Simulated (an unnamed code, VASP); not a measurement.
One calculation of AlAs, two programs

```
Al As
1.0
     0.00000    2.75964    2.90116
     2.75964    0.00000    2.90116
     2.75964    2.75964    0.00000
Al As
1 1
Direct
  0.00000 0.00000 0.00000
  0.75000 0.75000 0.75000
```

Change from the starting cell: strain -0.025 along x and y, +0.025 along z, atoms carried along.

Alike in both runs: task single point; functional PBEsol; k mesh 8 × 8 × 8; occupations gaussian, width 0.05 eV; no spin polarisation.

```csv
,VASP,unnamed code
version,VASP 6.6.1,unnamed code
potentials or method,"VASP PAW PBE potentials, release 64 (Al, As), cutoff 500 eV","scalar-relativistic, plane waves, PAW"
valence electrons in the cell,8,18
```

|  | VASP | unnamed code | unnamed code less VASP |
| --- | --- | --- | --- |
| gap on the k mesh at the Fermi level (eV) | 1.10 | 1.12 | +0.013 |
| least direct gap on the mesh (eV) | 2.07 | 2.05 | -0.019 |
| pressure (GPa) | 2.8 | 2.5 | -0.31 |
| traceless stress, the component that is largest in VASP (GPa) | -1.95 | -1.97 | -0.013 |

VASP's potentials were made for PBE, not for PBEsol. The functional is the same, so the differences come from potentials, cutoffs and numerics. VASP's potentials hold 8 valence electrons a cell and the unnamed code's 18, so a difference there can come from the potentials and not from the codes.
